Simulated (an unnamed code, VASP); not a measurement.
One calculation of KCl, two programs

```
CELL_PARAMETERS angstrom
0.00000 3.12128 3.12128
3.12128 0.00000 3.12128
3.12128 3.12128 0.00000
ATOMIC_POSITIONS crystal
K 0.00000 0.00000 0.00000
Cl 0.50000 0.50000 0.50000
```

Alike in both runs: functional PBEsol; k mesh 6 × 6 × 6; no spin polarisation.

The unnamed code relaxed the structure, and its values are those at the end. VASP's run is a single point on that final structure, the one shown.

```csv
,VASP,unnamed code
version,VASP 6.6.1,unnamed code
potentials or method,"VASP PAW PBE potentials, release 64 (K_sv, Cl)","PAW with the unnamed code's default frozen-core files, scalar-relativistic"
plane-wave cutoff (eV),520,420
occupations,"gaussian, width 0.01 eV",fixed
valence electrons in the cell,16,16
```

```csv
,VASP,unnamed code,unnamed code less VASP
gap on the k mesh at the Fermi level (eV),5.10,5.10,+0.004
pressure (GPa),0.1,0.0,-0.04
```

VASP's potentials were made for PBE, not for PBEsol. The unnamed code's warnings: end state compared, stability check not made.

Cost of the runs:

- unnamed code: 23 s of wall time on 1 thread of an Arm Neoverse V2, started by `dft run input.yaml --threads 1 --pin off --max-ram 2560MiB --backend cpu --events-out ev --progress --plain --runs-dir out`.

Each time is that of a single run on a shared host, so it is rough. The unnamed code's time covers its whole relaxation, of 5 steps. The unnamed code was a development build. These times show the scale of the cost.
